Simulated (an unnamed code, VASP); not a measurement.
## Tl in VASP and in the unnamed code

INCAR

```
SYSTEM = Tl
PREC = Accurate ; ENCUT = 520
EDIFF = 1E-6 ; ISMEAR = 0
SIGMA = 0.15 ; LREAL = .False.
LASPH = .True. ; NELM = 60
ALGO = Fast ; ISIF = 2
LWAVE = .False. ; LCHARG = .False.
GGA = PS ; NBANDS = 12
```

The input KPOINTS:

```
Automatic mesh
0
Gamma
  18 18 18
  0 0 0
```

Contents of POSCAR:

```
Tl
1.0
   -1.8827700000      1.8827700000      1.9410000000
    1.8827700000     -1.8827700000      1.9410000000
    1.8827700000      1.8827700000     -1.9410000000
Tl
1
Direct
    0.0000000000      0.0000000000      0.0000000000
```

Input for the unnamed code:

```yaml
crystal:
  lattice:
    - [-1.88277, 1.88277, 1.941]
    - [1.88277, -1.88277, 1.941]
    - [1.88277, 1.88277, -1.941]
  atoms:
    - { symbol: Tl, position: [0.0, 0.0, 0.0] }
basis:
  ecutwfc: 420
kpoints:
  mp_grid: { grid: [18, 18, 18] }
hamiltonian:
  xc: pbesol
scf:
  occupations: { method: gaussian, width: 0.15 }
output:
  forces: true
  stress: true
  eigenvalues: true
```

Change from the starting cell: strain -0.030 along x and y, +0.000 along z, atoms carried along.

Alike in both runs: task single point; functional PBEsol; k mesh 18 × 18 × 18; occupations gaussian, width 0.15 eV; no spin polarisation.

|  | VASP | unnamed code |
| --- | --- | --- |
| version | VASP 6.6.1 | unnamed code |
| potentials or method | VASP PAW PBE potentials, release 64 (Tl_d) | scalar-relativistic, plane waves, PAW |
| plane-wave cutoff (eV) | 520 | 420 |
| valence electrons in the cell | 13 | 13 |

The unnamed code gave:

- gap on the k mesh at the Fermi level (eV): none
- pressure (GPa): 1.5
- traceless stress, the component that is largest in VASP (GPa): -0.32

Task: Estimate VASP's values.

Result: gap on the k mesh at the Fermi level (eV): none; pressure (GPa): 1.4; traceless stress, the component that is largest in VASP (GPa): -0.32.

VASP's potentials were made for PBE, not for PBEsol. A gap of «none» marks a metal or a gap that the smearing closes. The functional is the same, so the differences come from potentials, cutoffs and numerics.

Neither program's run includes spin-orbit coupling.

How long it took:

|  | VASP | unnamed code |
| --- | --- | --- |
| wall time | not given | 8 s |
| run on | 1 core | 1 thread |
| processor | Intel Xeon 6975P-C (Granite Rapids) | Arm Neoverse V1 |
| launch command | `mpirun -np 1 vasp_std > vasp.out` | `dft run input.yaml --threads 1 --pin off --max-ram 2560MiB --backend cpu --events-out ev --progress --plain --runs-dir out` |

Each time is that of a single run on a shared host, so it is rough. A run may also have computed things that aren't shown. The unnamed code was a development build.
